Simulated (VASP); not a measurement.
# CdSnO2 (P3m1) in VASP: a series of runs

The runs below take CdSnO2 through single point, relaxation of cell and atoms, with PBE.

Everything below comes from runs of VASP 6.6.1. Logs are shortened: lines on timing, memory, paths and dates and some standing lists are left out, and cuts for length are marked.

## Step 1: The cell of the first run

It takes space group P3m1 (No. 156, trigonal). The conventional cell has a = 3.605 Å, b = 3.605 Å, c = 6.002 Å, α = 90.00°, β = 90.00°, γ = 120.00°. Within 3.0 Å of Cd (site symmetry 3m) lie 6 O at 2.23 to 2.73 Å. Within 3.1 Å of Sn (site symmetry 3m) lie 4 O at 2.31 to 2.36 Å. O (site symmetry 3m) has 3 Cd at 2.23 Å and 1 Sn at 2.31 Å within 3.0 Å. O (site symmetry 3m) has 3 Sn at 2.36 Å and 3 Cd at 2.73 Å within 3.1 Å.

The cell was generated, and may not be a known phase.

## Step 2: Single point, PBE

The input, INCAR:

```
PREC = Accurate
ENCUT = 700
EDIFF = 1E-6
ISMEAR = 0
SIGMA = 0.15
LREAL = False
LASPH = True
NELM = 120
ALGO = Normal
ISIF = 2
LWAVE = False
LCHARG = False
GGA = PE
NBANDS = 31
GGA_COMPAT = False
```

The input, KPOINTS:

```
regular mesh
0
Gamma
  4 4 3
```

The input, POSCAR:

```
CdSnO2
1.0
    3.6051079367      0.0000000000      0.0000000000
   -1.8025539683      3.1221150565      0.0000000000
    0.0000000000      0.0000000000      6.0017107472
Cd Sn O
1 1 2
Direct
    0.0000000000      0.0000000000      0.9313726325
    0.3333333333      0.6666666667      0.4112052627
    0.3333333333      0.6666666667      0.7963555302
    0.6666666667      0.3333333333      0.2260675847
```

Potentials or basis: VASP PAW PBE potentials, release 64 (Cd_sv_GW, Sn_d, O).

The run is started by

```
cat potpaw_PBE.64/Cd_sv_GW/POTCAR potpaw_PBE.64/Sn_d/POTCAR potpaw_PBE.64/O/POTCAR > POTCAR
mpirun -np 1 vasp_std > vasp.out
```

OUTCAR:

```text
PREC = Accurate
   ENCUT = 700
   EDIFF = 1E-6
   ISMEAR = 0
   LREAL = False
   LASPH = True
   NELM = 120
   ISIF = 2
   GGA = PE

 ion  position               nearest neighbor table
   1  0.000  0.000  0.931-   3 2.23   3 2.23   3 2.23
   2  0.333  0.667  0.411-   3 2.31   4 2.36   4 2.36   4 2.36
   3  0.333  0.667  0.796-   1 2.23   1 2.23   1 2.23   2 2.31
   4  0.667  0.333  0.226-   2 2.36   2 2.36   2 2.36

  LATTYP: Found a hexagonal cell.
 ALAT       =     3.6051079367
 C/A-ratio  =     1.6647797660

  Lattice vectors:

 A1 = (   3.6051079367,   0.0000000000,   0.0000000000)
 A2 = (  -1.8025539683,   3.1221150565,   0.0000000000)
 A3 = (   0.0000000000,   0.0000000000,   6.0017107472)

Analysis of symmetry for initial positions (statically):
=====================================================================
 Subroutine PRICEL returns:
 Original cell was already a primitive cell.

 Routine SETGRP: Setting up the symmetry group for a
 hexagonal supercell.

 Subroutine GETGRP returns: Found  6 space group operations
 (whereof  6 operations were pure point group operations)
 out of a pool of 24 trial point group operations.

The static configuration has the point symmetry C_3v.

Analysis of symmetry for dynamics (positions and initial velocities):
=====================================================================
 Subroutine PRICEL returns:
 Original cell was already a primitive cell.

 Routine SETGRP: Setting up the symmetry group for a
 hexagonal supercell.

 Subroutine GETGRP returns: Found  6 space group operations
 (whereof  6 operations were pure point group operations)
 out of a pool of 24 trial point group operations.

The dynamic configuration has the point symmetry C_3v.

 Subroutine INISYM returns: Found  6 space group operations
 (whereof  6 operations are pure point group operations),
 and found     1 'primitive' translations

----------------------------------------------------------------------------------------

                                     Primitive cell

  volume of cell :      67.5526

  direct lattice vectors                    reciprocal lattice vectors
     3.605107937  0.000000000  0.000000000     0.277384205  0.160147846  0.000000000
    -1.802553968  3.122115057  0.000000000     0.000000000  0.320295691  0.000000000
     0.000000000  0.000000000  6.001710747     0.000000000  0.000000000  0.166619159

  length of vectors
[... 69 lines left out ...]
   NELM   =    120;   NELMIN=  2; NELMDL= -5     # of ELM steps
   EDIFF  = 0.1E-05   stopping-criterion for ELM
   LREAL  =      F    real-space projection
   EDIFFG = 0.1E-04   stopping-criterion for IOM
   NSW    =      0    number of steps for IOM
   IBRION =     -1    ionic relax: 0-MD 1-quasi-New 2-CG
   NFREE  =      0    steps in history (QN), initial steepest desc. (CG)
   ISIF   =      2    stress and relaxation
   ISYM   =      2    0-nonsym 1-usesym 2-fastsym
   POTIM  = 0.5000    time-step for ionic-motion
   TEBEG  =    0.0;   TEEND  =   0.0 temperature during run
   PSTRESS=    0.0 pullay stress
   NELECT =      46.0000    total number of electrons
   NUPDOWN=      -1.0000    fix difference up-down
   EMIN   =  10.00;   EMAX   =-10.00  energy-range for DOS
   EFERMI =   0.00;   METHOD = LEGACY
   ISMEAR =     0;   SIGMA  =   0.15  broadening in eV -4-tet -1-fermi 0-gaus
   EFERMI_NEDOS =   21; number of points for ismear=-14 and -15
   IALGO  =     38    algorithm
   IMIX   =      4    mixing-type and parameters
     AMIX     =   0.40;   BMIX     =  1.00
     AMIX_MAG =   1.60;   BMIX_MAG =  1.00
  volume/ion in A,a.u.               =      16.89       113.97
  Fermi-wavevector in a.u.,A,eV,Ry     =   1.440279  2.721733 28.223983  2.074404
  Thomas-Fermi vector in A             =   2.559041
   LORBIT       =      0    0 simple, 1 ext, 2 COOP (PROOUT), +10 PAW based schemes
   GGA     = PE    functional components
   LHFCALC =     F    Hartree Fock is set to
   AEXX    =    0.0000 exact exchange contribution
   IVDW    =     0    specifies the selected vdW correction
   LEPSILON=     F    determine dielectric tensor
   LRPA    =     F    only Hartree local field effects (RPA)
 non-spin polarized calculation
 Gauss-broadening in eV      SIGMA  =   0.15
  energy-cutoff  :      700.00
  volume of cell :       67.55
 maximum number of plane-waves:      2858
 NGX is ok and might be reduce to    32
   NGX = 15   NGY = 15   NGZ = 25

 number of electron      46.0000011 magnetization

 Free energy of the ion-electron system (eV)
  ---------------------------------------------------
  ext. energy  EPLUGINS =         0.00000000
  ---------------------------------------------------
  free energy    TOTEN  =       -18.08128333 eV

  energy without entropy =      -18.08068684  energy(sigma->0) =      -18.08098508

 E-fermi :   5.8220     XC(G=0): -10.4318

 val. band max:        5.5400026256   @ k =   0.2500   0.2500   0.0000
 cond. band min:       6.0661822286   @ k =   0.0000   0.0000   0.3333
 fundamental gap:      0.5261796030
 Fermi energy:         5.8220474605

 k-point     1 :       0.0000    0.0000    0.0000
  band No.  band energies     occupation
      1     -96.0965      2.00000
      2     -57.2579      2.00000
      3     -57.1297      2.00000
      4     -57.1297      2.00000
      5     -15.9543      2.00000
      6     -15.9543      2.00000
[... 295 lines left out ...]
     30      15.0088      0.00000
     31      16.1539      0.00000

------------------------ aborting loop because EDIFF is reached ----------------------------------------

  FORCE on cell =-STRESS in cart. coord.  units (eV):
  Direction    XX          YY          ZZ          XY          YZ          ZX
  --------------------------------------------------------------------------------------
  -------------------------------------------------------------------------------------
  Total       -0.0698920     -0.0698920      0.0600125     -0.0000000      0.0000000     -0.0000000
  in kB       -1.6576605     -1.6576605      1.4233444     -0.0000000      0.0000000     -0.0000000
  external PRESSURE =      -0.6306589 kB  Pullay stress =       0.0000000 kB

 VOLUME and BASIS-vectors are now :
 -----------------------------------------------------------------------------
  energy-cutoff  :      700.00
  volume of cell :       67.55
      direct lattice vectors                 reciprocal lattice vectors
     3.605107937  0.000000000  0.000000000     0.277384205  0.160147846  0.000000000
    -1.802553968  3.122115057  0.000000000     0.000000000  0.320295691  0.000000000
     0.000000000  0.000000000  6.001710747     0.000000000  0.000000000  0.166619159

 POSITION                                       TOTAL-FORCE (eV/Angst)
 -----------------------------------------------------------------------------------
      0.00000      0.00000      5.58983        -0.000000     -0.000000     -0.009192
     -0.00000      2.08141      2.46794        -0.000000     -0.000000      0.013814
     -0.00000      2.08141      4.77950         0.000000      0.000000      0.035329
      1.80255      1.04071      1.35679         0.000000     -0.000000     -0.039952
 -----------------------------------------------------------------------------------
    total drift:                                0.000000     -0.000000     -0.002419

  FREE ENERGIE OF THE ION-ELECTRON SYSTEM (eV)
  ---------------------------------------------------
  free  energy   TOTEN  =       -18.0812833255 eV

  energy  without entropy=      -18.0806868425  energy(sigma->0) =      -18.08098508
```

OSZICAR:

```text
N       E                     dE             d eps       ncg     rms          rms(c)
DAV:   1     0.863486383148E+03    0.86349E+03   -0.27922E+04   581   0.265E+03
DAV:   2     0.111490979200E+03   -0.75200E+03   -0.69277E+03   558   0.831E+02
DAV:   3    -0.131960681134E+02   -0.12469E+03   -0.11970E+03   788   0.310E+02
DAV:   4    -0.219041430431E+02   -0.87081E+01   -0.86734E+01   714   0.903E+01
DAV:   5    -0.222431755480E+02   -0.33903E+00   -0.33896E+00   771   0.211E+01    0.167E+01
DAV:   6    -0.182425453831E+02    0.40006E+01   -0.14757E+01   984   0.834E+01    0.165E+01
DAV:   7    -0.181478794334E+02    0.94666E-01   -0.29991E+00   588   0.135E+01    0.106E+01
DAV:   8    -0.181498182341E+02   -0.19388E-02   -0.90312E-01   838   0.114E+01    0.187E+00
DAV:   9    -0.180842242679E+02    0.65594E-01   -0.18917E-01   886   0.514E+00    0.754E-01
DAV:  10    -0.180814447372E+02    0.27795E-02   -0.39674E-02   761   0.193E+00    0.259E-01
DAV:  11    -0.180813518951E+02    0.92842E-04   -0.32120E-03   703   0.440E-01    0.132E-01
DAV:  12    -0.180812737359E+02    0.78159E-04   -0.49806E-04   836   0.285E-01    0.274E-02
DAV:  13    -0.180812831211E+02   -0.93852E-05   -0.10683E-04   706   0.834E-02    0.115E-02
DAV:  14    -0.180812833255E+02   -0.20442E-06   -0.80982E-06   676   0.329E-02
   1 F= -.18081283E+02 E0= -.18080985E+02  d E =-.596483E-03
```

stdout:

```text
POSCAR found type information on POSCAR CdSnO
 POSCAR found :  3 types and       4 ions
 scaLAPACK will be used
 LDA part: xc-table for (Slater+PW92), standard interpolation
 POSCAR, INCAR and KPOINTS ok, starting setup
 FFT: planning ... GRIDC
 FFT: planning ... GRID_SOFT
 FFT: planning ... GRID
 WAVECAR not read
 entering main loop
```

Run time: 24 s. Hardware: 1 thread of AMD EPYC 7R13 (Zen 3), shared host; peak memory 0.21 GiB.

What came out:

- Free energy: -18.0813 eV
- Pressure: -0.1 GPa
- Largest force: 0.040 eV/Å
- Band gap on the k mesh: 0.53 eV (least direct gap 1.30 eV)

Forces on the atoms (eV/Å):
```
Cd   0.000  0.000 -0.009
Sn   0.000  0.000  0.014
O    0.000  0.000  0.035
O    0.000  0.000 -0.040
```

Stress tensor (GPa, compression positive):
```
-0.17  0.00  0.00
 0.00 -0.17  0.00
 0.00  0.00  0.14
```

Caveat: the k points lie up to 0.50 Å⁻¹ apart; semilocal functionals underestimate gaps, and a narrow one can read as zero; spin-orbit coupling is left out, which moves the levels of the heavy elements. A k mesh can miss the band edges.

## Step 3: Relaxation of cell and atoms, PBE

This run uses another cell than the first one, of 19.72 Å³/atom.

The input, INCAR:

```
SYSTEM = CdSnO2
PREC     = Accurate       ! precision mode
ENCUT    = 600            ! plane-wave cutoff, eV
EDIFF    = 1E-7           ! SCF threshold, eV
ISMEAR   = 0              ! smearing method
SIGMA    = 0.15           ! smearing width, eV
LREAL    = .False.        ! projectors in reciprocal space
LASPH    = .True.         ! aspherical terms in the spheres
NELM     = 120            ! most SCF steps
ALGO     = Normal         ! electronic algorithm
ISIF     = 3              ! what is computed and relaxed
LWAVE    = .False.        ! write WAVECAR
LCHARG   = .False.        ! write CHGCAR
GGA      = PE             ! functional
IBRION   = 2              ! ionic algorithm
NSW      = 36             ! ionic steps
EDIFFG   = -0.08          ! ionic threshold
GGA_COMPAT= .False.      
NELMIN   = 4
```

The input, KPOINTS:

```
regular mesh
0
Gamma
  4 4 3
  0 0 0
```

The input, POSCAR:

```
CdSnO2
1.0
    3.8189944200      0.0000000000      0.0000000000
   -1.9094972100      3.3073461800      0.0000000000
    0.0000000000      0.0000000000      6.2463610400
Cd Sn O
1 1 2
Direct
    0.0000000000      0.0000000000      0.9842843400
    0.3333333300      0.6666666700      0.3871452500
    0.3333333300      0.6666666700      0.7626733200
    0.6666666700      0.3333333300      0.2308981000
```

Potentials or basis: VASP PAW PBE potentials, release 64 (Cd, Sn_d, O).

The run is started by

```
cat potpaw_PBE.64/Cd/POTCAR potpaw_PBE.64/Sn_d/POTCAR potpaw_PBE.64/O/POTCAR > POTCAR
mpirun -np 1 vasp_std > vasp.out
```

Run time: 4.1 min. Hardware: 1 thread of AMD EPYC (Zen 3), shared host; peak memory 0.21 GiB.

The run converged. Its results:

| Item | Value |
| --- | --- |
| Free energy | -17.9918 eV |
| Relaxed volume | 17.04 Å³/atom |
| Relaxed cell | a = 3.618 Å, b = 3.618 Å, c = 6.012 Å, α = 90.00°, β = 90.00°, γ = 120.00° |
| Space group after relaxing (to 0.1 Å) | P3m1 (No. 156) |
| Energy gained by relaxing | 224.3 meV/atom |
| Ionic steps | 12 |
| Pressure after relaxing | -0.1 GPa |
| Largest force after relaxing | 0.053 eV/Å |
| Band gap on the k mesh | 0.52 eV (least direct gap 1.33 eV) |

Forces in eV/Å, atoms in the order of the input:
```
Cd   0.000  0.000  0.027
Sn   0.000  0.000  0.047
O    0.000  0.000 -0.053
O    0.000  0.000 -0.021
```

Stress tensor (GPa, compression positive):
```
-0.07  0.00  0.00
 0.00 -0.07  0.00
 0.00  0.00 -0.17
```

The path:
```
step  energy change (eV)  largest force (eV/Å)  pressure (GPa)  volume (Å³)
   1              0.0000                1.9322           -8.84        78.90
   2             -0.6614                1.1209            1.45        67.05
   3             -0.6626                1.0710            2.22        66.52
   4             -0.7791                0.7955            0.68        67.36
   5             -0.8371                0.4386           -1.08        68.53
   6             -0.8781                0.0661            0.22        67.42
   7             -0.8807                0.1111            0.84        67.04
   8             -0.8886                0.1233           -0.32        68.03
   9             -0.8893                0.1237           -0.77        68.46
  10             -0.8949                0.0989           -0.27        68.20
  11             -0.8962                0.1114            0.14        68.00
  12             -0.8973                0.0527           -0.10        68.15
```

Final structure:
```xyz
4
Lattice="3.6178 0.0000 0.0000 -1.8089 3.1331 0.0000 0.0000 0.0000 6.0123" Properties=species:S:1:pos:R:3 pbc="T T T"
Cd    0.0000    0.0000    5.5891
Sn    0.0000    2.0887    2.4616
O     0.0000    2.0887    4.7974
O     1.8089    1.0444    1.3710
```

Levels at points of the mesh, in eV from the valence-band top:
```tsv
k point	band 15	band 16	band 17	band 18	band 19	band 20	band 21	band 22	band 23
(0.00, 0.00, 0.00)	-3.05	-3.05	-2.59	-1.58	-1.58	1.45	2.90	5.82	5.82
(0.50, 0.00, 0.00)	-4.51	-3.86	-3.34	-2.11	-0.38	1.11	3.27	5.12	5.19
```

Caveat: the k points lie up to 0.50 Å⁻¹ apart in the final cell; semilocal functionals underestimate gaps, and a narrow one can read as zero; spin-orbit coupling is left out, which moves the levels of the heavy elements; the relaxation stopped at a loose force limit of 0.08 eV/Å, so its end isn't a converged minimum. A k mesh can miss the band edges.
